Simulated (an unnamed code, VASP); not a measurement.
**Ga2PdS3 in VASP and in the unnamed code**

The input INCAR:

```
PREC     = Accurate       # precision mode
ENCUT    = 600            # plane-wave cutoff, eV
EDIFF    = 1E-7           # SCF threshold, eV
ISMEAR   = 0              # smearing method
SIGMA    = 0.1            # smearing width, eV
LREAL    = F              # projectors in reciprocal space
LASPH    = T              # aspherical terms in the spheres
NELM     = 60             # most SCF steps
ALGO     = Normal         # electronic algorithm
ISIF     = 3              # what is computed and relaxed
LWAVE    = F              # write WAVECAR
LCHARG   = F              # write CHGCAR
GGA      = PE             # functional
IBRION   = 2              # ionic algorithm
NSW      = 90             # ionic steps
EDIFFG   = -0.04          # ionic threshold
```

The input KPOINTS:

```
Automatic mesh
0
Gamma
  6 6 2
```

POSCAR

```
Ga2PdS3
1.0
    4.8081847600      0.0000000000      0.0000000000
   -2.4040923800      4.1640101400      0.0000000000
    0.0000000000      0.0000000000      7.5253344400
Ga Pd S
2 1 3
Direct
    0.0000000000      0.0000000000      0.9761848400
    0.0000000000      0.0000000000      0.2133704300
    0.0000000000      0.0000000000      0.5404145500
    0.5000000000      0.0000000000      0.1411954100
    0.0000000000      0.5000000000      0.1411954100
    0.5000000000      0.5000000000      0.1411954100
```

Input for the unnamed code:

```yaml
crystal:
  lattice:
    - [4.80818476, 0.0, 0.0]
    - [-2.40409238, 4.16401014, 0.0]
    - [0.0, 0.0, 7.52533444]
  atoms:
    - { symbol: Ga, position: [0.0, 0.0, 0.97618484] }
    - { symbol: Ga, position: [0.0, 0.0, 0.21337043] }
    - { symbol: Pd, position: [0.0, 0.0, 0.54041455] }
    - { symbol: S, position: [0.5, 0.0, 0.14119541] }
    - { symbol: S, position: [0.0, 0.5, 0.14119541] }
    - { symbol: S, position: [0.5, 0.5, 0.14119541] }
basis:
  ecutwfc: 420
kpoints:
  mp_grid: { grid: [6, 6, 2] }
hamiltonian:
  xc: pbe
scf:
  occupations: { method: gaussian, width: 0.1 }
  lower_state_search: "off"
output:
  forces: true
  stress: true
  eigenvalues: true
relax:
  adjacent_minimum: "off"
  f_tol: 0.04
  max_steps: 70
  cell: { stress_tol: 0.4 }
```

Alike in both runs: task relaxation of cell and atoms; functional PBE; k mesh 6 × 6 × 2; occupations gaussian, width 0.1 eV; no spin polarisation.

|  | VASP | unnamed code |
| --- | --- | --- |
| version | VASP 6.6.1 | unnamed code |
| potentials or method | VASP PAW PBE potentials, release 64 (Ga_d, Pd, S) | scalar-relativistic, plane waves, PAW |
| plane-wave cutoff (eV) | 600 | 420 |
| valence electrons in the cell | 54 | 62 |

VASP gave:

| Property | Result |
| --- | --- |
| gap on the k mesh at the Fermi level, each at its own relaxed structure (eV) | none |
| relaxed volume (Å³/atom) | 29.60 |
| relaxed length of the cell vector where the two differ most in proportion (Å) | 8.061 |

What did the unnamed code give for the same quantities?

gap on the k mesh at the Fermi level, each at its own relaxed structure (eV): none; relaxed volume (Å³/atom): 29.58; relaxed length of the cell vector where the two differ most in proportion (Å): 8.033.

A gap of «none» marks a metal or a gap that the smearing closes. VASP's potentials hold 54 valence electrons a cell and the unnamed code's 62, so a difference there can come from the potentials and not from the codes.

The k mesh is coarse, so the values compare programs but aren't converged. Noted on VASP's run: the volume moved by over 15 %.

Run times:

- unnamed code: 44 s of wall time on 1 thread of an Intel Xeon Platinum 8488C (Sapphire Rapids), started by `dft run input.yaml --threads 1 --pin off --max-ram 2560MiB --backend cpu --events-out ev --progress --plain --runs-dir out`.

Each time is that of a single run on a shared host, so it is rough. The unnamed code's time covers its whole relaxation, of 8 steps. The unnamed code was a development build.
